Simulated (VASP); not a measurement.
# Li3SeF (Pm-3m) in VASP: vibrations by perturbation theory with PBE

Aim: the vibrations by perturbation theory of Li3SeF with PBE.

Everything below comes from runs of VASP 6.6.1. Logs are shortened: lines on timing, memory, paths and dates and some standing lists are left out, and cuts for length are marked.

## (1) The cell of the first run

The structure is cubic, space group Pm-3m (No. 221). Conventional cell: a = 3.996 Å, b = 3.996 Å, c = 3.996 Å, α = 90.00°, β = 90.00°, γ = 90.00°. Within 2.6 Å of Li (site symmetry 4/mmm) lie 2 F at 2.00 Å. Within 3.7 Å of Se (site symmetry m-3m) lie 12 Li at 2.83 Å and 8 F at 3.46 Å. Within 2.6 Å of F (site symmetry m-3m) lie 6 Li at 2.00 Å.

## (2) Vibrations by perturbation theory, PBE

The input, INCAR:

```
SYSTEM = Li3SeF
PREC = Accurate
ENCUT = 520
EDIFF = 1E-8
ISMEAR = 0
SIGMA = 0.01
LREAL = .False.
LASPH = .True.
NELM = 60
ALGO = Normal
ISIF = 2
LWAVE = .False.
LCHARG = .False.
GGA = PE
IBRION = 8
NSW = 1
LEPSILON = .True.
```

The input, KPOINTS:

```
regular mesh
0
Gamma
  6 6 6
  0 0 0
```

The input, POSCAR:

```
Li3SeF
1.0
    3.9961860557      0.0000000000      0.0000000000
    0.0000000000      3.9961860557      0.0000000000
    0.0000000000      0.0000000000      3.9961860557
Li Se F
3 1 1
Direct
    0.5000000000      0.0000000000      0.0000000000
    0.0000000000      0.5000000000      0.0000000000
    0.0000000000      0.0000000000      0.5000000000
    0.5000000000      0.5000000000      0.5000000000
    0.0000000000      0.0000000000      0.0000000000
```

Potentials or basis: VASP PAW PBE potentials, release 64 (Li_sv, Se, F).

Command:

```
cat potpaw_PBE.64/Li_sv/POTCAR potpaw_PBE.64/Se/POTCAR potpaw_PBE.64/F/POTCAR > POTCAR
mpirun -np 1 vasp_std > vasp.out
```

OUTCAR:

```text
SYSTEM = Li3SeF
   PREC = Accurate
   ENCUT = 520
   EDIFF = 1E-8
   ISMEAR = 0
   LREAL = .False.
   LASPH = .True.
   NELM = 60
   ISIF = 2
   GGA = PE
   IBRION = 8
   NSW = 1
   LEPSILON = .True.

 ion  position               nearest neighbor table
   1  0.500  0.000  0.000-   5 2.00   5 2.00
   2  0.000  0.500  0.000-   5 2.00   5 2.00
   3  0.000  0.000  0.500-   5 2.00   5 2.00
   4  0.500  0.500  0.500-
   5  0.000  0.000  0.000-   1 2.00   2 2.00   3 2.00   3 2.00   2 2.00   1 2.00

  LATTYP: Found a simple cubic cell.
 ALAT       =     3.9961860557

  Lattice vectors:

 A1 = (   3.9961860557,   0.0000000000,   0.0000000000)
 A2 = (   0.0000000000,   3.9961860557,   0.0000000000)
 A3 = (   0.0000000000,   0.0000000000,   3.9961860557)

Analysis of symmetry for initial positions (statically):
=====================================================================
 Subroutine PRICEL returns:
 Original cell was already a primitive cell.

 Routine SETGRP: Setting up the symmetry group for a
 simple cubic supercell.

 Subroutine GETGRP returns: Found 48 space group operations
 (whereof 48 operations were pure point group operations)
 out of a pool of 48 trial point group operations.

The static configuration has the point symmetry O_h .

Analysis of symmetry for dynamics (positions and initial velocities):
=====================================================================
 Subroutine PRICEL returns:
 Original cell was already a primitive cell.

 Routine SETGRP: Setting up the symmetry group for a
 simple cubic supercell.

 Subroutine GETGRP returns: Found 48 space group operations
 (whereof 48 operations were pure point group operations)
 out of a pool of 48 trial point group operations.

The dynamic configuration has the point symmetry O_h .

 Subroutine INISYM returns: Found 48 space group operations
 (whereof 48 operations are pure point group operations),
 and found     1 'primitive' translations

----------------------------------------------------------------------------------------

                                     Primitive cell

  volume of cell :      63.8171

  direct lattice vectors                    reciprocal lattice vectors
     3.996186056  0.000000000  0.000000000     0.250238599  0.000000000  0.000000000
     0.000000000  3.996186056  0.000000000     0.000000000  0.250238599  0.000000000
     0.000000000  0.000000000  3.996186056     0.000000000  0.000000000  0.250238599

  length of vectors
     3.996186056  3.996186056  3.996186056     0.250238599  0.250238599  0.250238599

  position of ions in fractional coordinates (direct lattice)
     0.500000000  0.000000000  0.000000000
     0.000000000  0.500000000  0.000000000
     0.000000000  0.000000000  0.500000000
     0.500000000  0.500000000  0.500000000
     0.000000000  0.000000000  0.000000000

  ion indices of the primitive-cell ions
[... 564 lines left out ...]

 INTERNAL STRAIN TENSOR  FOR ION    5  DIRECTION 1   (eV/Angst):
 -----------------------------------------------------------------------------
    -0.00182 -0.00000  0.00000
     0.00000 -0.00140 -0.00000
     0.00000 -0.00000 -0.00140

 MACROSCOPIC STATIC DIELECTRIC TENSOR (including local field effects in DFT)
 ------------------------------------------------------
           4.341681     0.000000    -0.000000
          -0.000000     4.341681     0.000000
           0.000000     0.000000     4.341681
 ------------------------------------------------------

 PIEZOELECTRIC TENSOR (including local field effects)  for field in x, y, z        (e  Angst)
          XX          YY          ZZ          XY          YZ          ZX
  --------------------------------------------------------------------------------
  x     0.00000     0.00000     0.00000     0.00000     0.00000     0.00000
  y     0.00000     0.00000     0.00000     0.00000     0.00000     0.00000
  z     0.00000     0.00000     0.00000     0.00000     0.00000     0.00000

 PIEZOELECTRIC TENSOR (including local field effects)  for field in x, y, z        (C/m^2)
          XX          YY          ZZ          XY          YZ          ZX
  --------------------------------------------------------------------------------
  x     0.00000     0.00000     0.00000     0.00000     0.00000     0.00000
  y     0.00000     0.00000     0.00000     0.00000     0.00000     0.00000
  z     0.00000     0.00000     0.00000     0.00000     0.00000     0.00000

 BORN EFFECTIVE CHARGES (including local field effects) (in |e|, cummulative output)
 ---------------------------------------------------------------------------------
 ion    1
    1     0.86154     0.00000    -0.00000
    2     0.00000     1.37547    -0.00000
    3    -0.00000     0.00000     1.37547
 ion    2
    1     1.37547    -0.00000    -0.00000
    2    -0.00000     0.86154    -0.00000
    3    -0.00000    -0.00000     1.37547
 ion    3
    1     1.37547    -0.00000     0.00000
    2    -0.00000     1.37547     0.00000
    3     0.00000     0.00000     0.86154
 ion    4
    1    -2.04390     0.00000     0.00000
    2    -0.00000    -2.04390    -0.00000
    3    -0.00000    -0.00000    -2.04390
 ion    5
    1    -1.56859    -0.00000     0.00000
    2    -0.00000    -1.56859     0.00000
    3     0.00000     0.00000    -1.56859

 INTERNAL STRAIN TENSOR FOR ION    5 for displacements in x,y,z  (eV/Angst):
          X           Y           Z          XY          YZ          ZX
  --------------------------------------------------------------------------------
  x     0.00000     0.00000     0.00000     0.00000     0.00000     0.00000
  y     0.00000     0.00000     0.00000     0.00000     0.00000     0.00000
  z     0.00000     0.00000     0.00000     0.00000     0.00000     0.00000

 SECOND DERIVATIVES (NOT SYMMETRIZED)
 ------------------------------------
               1X          1Y          1Z          2X          2Y          2Z          3X          3Y          3Z          4X          4Y          4Z          5X          5Y          5Z
  1X    -3.457239   -0.000000    0.000000    0.841812   -0.000000    0.000000    0.841812    0.000000    0.000000    0.535963   -0.000000   -0.000000    1.237651    0.000000    0.000000
  1Y     0.000000   -1.267639    0.000000    0.000000    0.936309    0.000000    0.000000   -0.125504    0.000000    0.000000   -0.061572    0.000000    0.000000    0.518405    0.000000
  1Z     0.000000    0.000000   -1.267639    0.000000    0.000000   -0.125504    0.000000    0.000000    0.936309    0.000000    0.000000   -0.061572    0.000000    0.000000    0.518405
  2X     0.936309    0.000000    0.000000   -1.267639    0.000000    0.000000   -0.125504    0.000000    0.000000   -0.061572    0.000000    0.000000    0.518405    0.000000    0.000000
  2Y     0.000000    0.841812   -0.000000    0.000000   -3.457239    0.000000    0.000000    0.841812    0.000000   -0.000000    0.535963   -0.000000    0.000000    1.237651   -0.000000
  2Z     0.000000    0.000000   -0.125504    0.000000    0.000000   -1.267639    0.000000    0.000000    0.936309    0.000000    0.000000   -0.061572    0.000000    0.000000    0.518405
  3X     0.936309    0.000000    0.000000   -0.125504    0.000000    0.000000   -1.267639    0.000000    0.000000   -0.061572    0.000000    0.000000    0.518405    0.000000    0.000000
  3Y     0.000000   -0.125504    0.000000    0.000000    0.936309    0.000000    0.000000   -1.267639    0.000000    0.000000   -0.061572    0.000000    0.000000    0.518405    0.000000
  3Z    -0.000000   -0.000000    0.841812   -0.000000   -0.000000    0.841812   -0.000000   -0.000000   -3.457239   -0.000000   -0.000000    0.535963   -0.000000   -0.000000    1.237651
  4X     0.569635   -0.000000    0.000000    0.031911   -0.000000   -0.000000    0.031911    0.000000    0.000000   -2.657329   -0.000000    0.000000    2.023873   -0.000000    0.000000
  4Y    -0.000000    0.031911   -0.000000   -0.000000    0.569635    0.000000    0.000000    0.031911    0.000000   -0.000000   -2.657329    0.000000   -0.000000    2.023873    0.000000
  4Z     0.000000    0.000000    0.031911    0.000000    0.000000    0.031911    0.000000    0.000000    0.569635   -0.000000   -0.000000   -2.657329    0.000000    0.000000    2.023873
  5X     1.183808    0.000000    0.000000    0.445175    0.000000   -0.000000    0.445175    0.000000    0.000000    2.019360    0.000000   -0.000000   -4.093518    0.000000    0.000000
  5Y     0.000000    0.445175   -0.000000    0.000000    1.183808   -0.000000   -0.000000    0.445175    0.000000   -0.000000    2.019360   -0.000000   -0.000000   -4.093518    0.000000
  5Z     0.000000   -0.000000    0.445175   -0.000000    0.000000    0.445175    0.000000    0.000000    1.183808    0.000000    0.000000    2.019360    0.000000    0.000000   -4.093518

 Eigenvectors and eigenvalues of the dynamical matrix
 ----------------------------------------------------

   1 f  =   12.027090 THz    75.568438 2PiTHz  401.180552 cm-1    49.740027 meV
             X         Y         Z           dx          dy          dz
      1.998093  0.000000  0.000000     0.613060    0.199461    0.000000
      0.000000  1.998093  0.000000    -0.184207   -0.663826    0.000000
      0.000000  0.000000  1.998093    -0.184207    0.199461   -0.000000
      1.998093  1.998093  1.998093    -0.014249    0.015428    0.000000
      0.000000  0.000000  0.000000    -0.128043    0.138646    0.000000
[... 105 lines left out ...]
  15 f/i=    0.121605 THz     0.764069 2PiTHz    4.056318 cm-1     0.502919 meV
             X         Y         Z           dx          dy          dz
      1.998093  0.000000  0.000000    -0.022518    0.059417   -0.236299
      0.000000  1.998093  0.000000    -0.021879    0.061154   -0.236299
      0.000000  0.000000  1.998093    -0.021879    0.059417   -0.243206
      1.998093  1.998093  1.998093    -0.071941    0.195371   -0.776986
      0.000000  0.000000  0.000000    -0.036859    0.100100   -0.398096

--------------------------------------------------------------------------------------------------------

 MACROSCOPIC STATIC DIELECTRIC TENSOR IONIC CONTRIBUTION
 ------------------------------------------------------
          18.377079     0.000000    -0.000000
           0.000000    18.377079     0.000000
          -0.000000     0.000000    18.377079
 ------------------------------------------------------

 ELASTIC MODULI CONTR FROM IONIC RELAXATION (kBar)
 Direction    XX          YY          ZZ          XY          YZ          ZX
 --------------------------------------------------------------------------------
 XX           0.0000      0.0000      0.0000      0.0000      0.0000      0.0000
 YY           0.0000      0.0000      0.0000      0.0000      0.0000      0.0000
 ZZ           0.0000      0.0000      0.0000      0.0000      0.0000      0.0000
 XY           0.0000      0.0000      0.0000      0.0000      0.0000      0.0000
 YZ           0.0000      0.0000      0.0000      0.0000      0.0000      0.0000
 ZX           0.0000      0.0000      0.0000      0.0000      0.0000      0.0000
 --------------------------------------------------------------------------------

 PIEZOELECTRIC TENSOR IONIC CONTR  for field in x, y, z        (C/m^2)
          XX          YY          ZZ          XY          YZ          ZX
  --------------------------------------------------------------------------------
  x     0.00000     0.00000     0.00000     0.00000     0.00000     0.00000
  y     0.00000     0.00000     0.00000     0.00000     0.00000     0.00000
  z     0.00000     0.00000     0.00000     0.00000     0.00000     0.00000
```

It took 14 min on 1 thread of Intel Xeon Platinum 8259CL at 2.50GHz (Skylake/Cascade Lake), shared host; peak memory 0.34 GiB.

Results:

```yaml
Electronic_dielectric_tensor_diagonal: 4.34
Born_charges_mean_of_the_diagonal: Li +1.20; Se -2.04; F -1.57 e
Highest_phonon_frequency_at_Γ_LO-TO_splitting_left_out: 401 cm⁻¹
```

Phonon frequencies in cm⁻¹ (negative: imaginary):
| q point | frequencies |
| --- | --- |
| (0.000, 0.000, 0.000) | -4 -4 -4 145 145 145 210 210 210 272 272 272 401 401 401 |

Electronic dielectric tensor:
```
4.34 0.00 0.00
0.00 4.34 0.00
0.00 0.00 4.34
```

Born effective charge tensors (e):
atom 1, Li
```
0.86 0.00 0.00
0.00 1.38 0.00
0.00 0.00 1.38
```
atom 2, Li
```
1.38 0.00 0.00
0.00 0.86 0.00
0.00 0.00 1.38
```
atom 3, Li
```
1.38 0.00 0.00
0.00 1.38 0.00
0.00 0.00 0.86
```
atom 4, Se
```
-2.04  0.00  0.00
 0.00 -2.04  0.00
 0.00  0.00 -2.04
```
atom 5, F
```
-1.57  0.00  0.00
 0.00 -1.57  0.00
 0.00  0.00 -1.57
```
